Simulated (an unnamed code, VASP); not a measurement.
## Ge2Sb2O: VASP beside the unnamed code

```
Ge Sb O
1.0
    -2.23947    2.23947    5.72137
     2.23947   -2.23947    5.72137
     2.23947    2.23947   -5.72137
Ge Sb O
2 2 1
Direct
  0.75000 0.25000 0.50000
  0.25000 0.75000 0.50000
  0.50000 0.00000 0.50000
  0.00000 0.50000 0.50000
  0.00000 0.00000 0.00000
```

Alike in both runs: functional PBE; k mesh 6 × 6 × 6; occupations gaussian, width 0.1 eV; no spin polarisation.

The unnamed code relaxed the structure, and its values are those at the end. VASP's run is a single point on that final structure, the one shown.

|  | VASP | unnamed code |
| --- | --- | --- |
| version | VASP 6.6.1 | unnamed code |
| potentials or method | VASP PAW PBE potentials, release 64 (Ge_d, Sb, O) | scalar-relativistic, plane waves, PAW |
| plane-wave cutoff (eV) | 520 | 420 |
| valence electrons in the cell | 44 | 64 |

```tsv
	VASP	unnamed code	unnamed code less VASP
gap on the k mesh at the Fermi level (eV)	none	none	-
pressure (GPa)	-0.3	0.0	+0.29
```

A gap of «none» marks a metal or a gap that the smearing closes. VASP's potentials hold 44 valence electrons a cell and the unnamed code's 64, so a difference there can come from the potentials and not from the codes.

Neither program's run includes spin-orbit coupling.

How long it took:

- unnamed code: 27 s of wall time on 1 thread of an Intel Xeon Platinum 8259CL (Skylake/Cascade Lake), started by `dft run input.yaml --threads 1 --pin off --max-ram 2560MiB --backend cpu --events-out ev --progress --plain --runs-dir out`.

Each run was timed once on a host shared with other jobs, which can slow it. The unnamed code's time covers its whole relaxation, of 4 steps. The unnamed code was a development build. These times show the scale of the cost.
